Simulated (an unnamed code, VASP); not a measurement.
# LiScZnC6N6 in VASP and in the unnamed code

The input INCAR:

```
PREC = Accurate ; ENCUT = 600
EDIFF = 1E-6 ; ISMEAR = 0
SIGMA = 0.02 ; LREAL = Auto
LASPH = T ; NELM = 60
ALGO = Normal ; ISIF = 3
LWAVE = F ; LCHARG = F
GGA = PE ; IBRION = 2
NSW = 100 ; EDIFFG = -0.01
```

KPOINTS

```
Automatic mesh
0
Gamma
  4 4 4
```

File POSCAR:

```
LiScZnC6N6
1.0
    0.0000000000      5.6124945415      5.6124945415
    5.6124945415      0.0000000000      5.6124945415
    5.6124945415      5.6124945415      0.0000000000
Li Sc Zn C N
1 1 1 6 6
Direct
    0.2500000000      0.2500000000      0.2500000000
    0.0000000000      0.0000000000      0.0000000000
    0.5000000000      0.5000000000      0.5000000000
    0.7944446388      0.2055553612      0.2055553612
    0.7944446388      0.2055553612      0.7944446388
    0.7944446388      0.7944446388      0.2055553612
    0.2055553612      0.7944446388      0.7944446388
    0.2055553612      0.7944446388      0.2055553612
    0.2055553612      0.2055553612      0.7944446388
    0.6905187200      0.3094812800      0.3094812800
    0.6905187200      0.3094812800      0.6905187200
    0.6905187200      0.6905187200      0.3094812800
    0.3094812800      0.6905187200      0.6905187200
    0.3094812800      0.6905187200      0.3094812800
    0.3094812800      0.3094812800      0.6905187200
```

Input for the unnamed code:

```yaml
crystal:
  lattice:
    - [0.0, 5.6124945415, 5.6124945415]
    - [5.6124945415, 0.0, 5.6124945415]
    - [5.6124945415, 5.6124945415, 0.0]
  atoms:
    - { symbol: Li, position: [0.25, 0.25, 0.25] }
    - { symbol: Sc, position: [0.0, 0.0, 0.0] }
    - { symbol: Zn, position: [0.5, 0.5, 0.5] }
    - { symbol: C, position: [0.7944446388, 0.2055553612, 0.2055553612] }
    - { symbol: C, position: [0.7944446388, 0.2055553612, 0.7944446388] }
    - { symbol: C, position: [0.7944446388, 0.7944446388, 0.2055553612] }
    - { symbol: C, position: [0.2055553612, 0.7944446388, 0.7944446388] }
    - { symbol: C, position: [0.2055553612, 0.7944446388, 0.2055553612] }
    - { symbol: C, position: [0.2055553612, 0.2055553612, 0.7944446388] }
    - { symbol: "N", position: [0.69051872, 0.30948128, 0.30948128] }
    - { symbol: "N", position: [0.69051872, 0.30948128, 0.69051872] }
    - { symbol: "N", position: [0.69051872, 0.69051872, 0.30948128] }
    - { symbol: "N", position: [0.30948128, 0.69051872, 0.69051872] }
    - { symbol: "N", position: [0.30948128, 0.69051872, 0.30948128] }
    - { symbol: "N", position: [0.30948128, 0.30948128, 0.69051872] }
basis:
  ecutwfc: 420
kpoints:
  mp_grid: { grid: [4, 4, 4] }
hamiltonian:
  xc: pbe
scf:
  occupations: { method: gaussian, width: 0.02 }
output:
  forces: true
  stress: true
  eigenvalues: true
  write_density: true
  write_potential: true
  elf: true
  volumetric_format: npy
relax:
  adjacent_minimum: "off"
  f_tol: 0.01
  max_steps: 80
  cell: { stress_tol: 0.05 }
```

Alike in both runs: task relaxation of cell and atoms; functional PBE; k mesh 4 × 4 × 4; occupations gaussian, width 0.02 eV; no spin polarisation.

```csv
,VASP,unnamed code
version,VASP 6.6.1,unnamed code
potentials or method,"VASP PAW PBE potentials, release 64 (Li_sv, Sc_sv, Zn, C, N)","scalar-relativistic, plane waves, PAW"
plane-wave cutoff (eV),600,420
valence electrons in the cell,80,80
```

```tsv
	VASP	unnamed code	unnamed code less VASP
gap on the k mesh at the Fermi level, each at its own relaxed structure (eV)	3.41	3.46	+0.047
relaxed volume (Å³/atom)	23.74	23.72	-0.020
relaxed length of the cell vector where the two differ most in proportion (Å)	7.956	7.954	-0.0023
```

The unnamed code's warnings: xc potential rough in thin density.

Noted on VASP's run: the cutoff is under 1.25 times that of the potentials, so the pressure is a little rough; the standard files for N, O and F lose accuracy on very short bonds.

Cost of the runs:

- unnamed code: 19 s of wall time on 1 thread of an AMD EPYC 9R45 (Zen 5), started by `dft run input.yaml --threads 1 --pin off --max-ram 2560MiB --backend cpu --events-out ev --progress --plain --runs-dir out`.

Each run was timed once on a host shared with other jobs, which can slow it. The unnamed code's time covers its whole relaxation, of 4 steps. The unnamed code was a development build.
